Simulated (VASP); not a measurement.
## GaP: single point with PBE+D3(BJ)

GaP, a slab with vacuum:

```
Ga P
1.0
     3.88121    0.00000    0.00000
    -1.94060    3.36122    0.00000
     0.00000    0.00000   18.29361
Ga P
2 2
Direct
  0.33333 0.66667 0.26768
  0.33333 0.66667 0.50147
  0.66667 0.33333 0.24599
  0.00000 0.00000 0.47977
```

This cell differs from its parent crystal: layers slid over each other.

| Property | Result |
| --- | --- |
| Program | VASP 6.6.1 |
| Task | single point |
| Functional | PBE |
| Dispersion | D3(BJ) |
| Potentials or basis | VASP PAW PBE potentials, release 64 (Ga_d, P) |
| Cutoff | 400 eV |
| k mesh | 9 × 9 × 1 |
| Occupations | gaussian, width 0.05 eV |
| Spin | no spin polarisation |
| Dipole correction | yes |
| Further INCAR settings | ALGO = Normal; EDIFF = 1e-06; NBANDS = 26; NELMDL = -8 |

```yaml
Largest_force: 0.087 eV/Å
Band_gap_on_the_k_mesh: 1.04 eV (least direct gap 1.23 eV)
Dispersion_energy_per_atom: -0.171 eV
```

Forces on the atoms (eV/Å):
```
Ga   0.000  0.000  0.083
Ga   0.000  0.000 -0.026
P    0.000  0.000  0.031
P    0.000  0.000 -0.087
```

Levels at points of the mesh, in eV from the valence-band top:
```csv
k point,band 14,band 15,band 16,band 17,band 18,band 19,band 20,band 21,band 22,band 23
"(0.00, 0.00, 0.00)",-2.10,-1.15,-1.15,-0.41,-0.41,1.04,1.80,3.10,4.17,4.17
```

Run time: 100 s on 1 thread of Intel Xeon 8259CL (shared host), peak memory 0.31 GiB.

Caveat: the cell differs from its parent crystal (layers slid over each other).
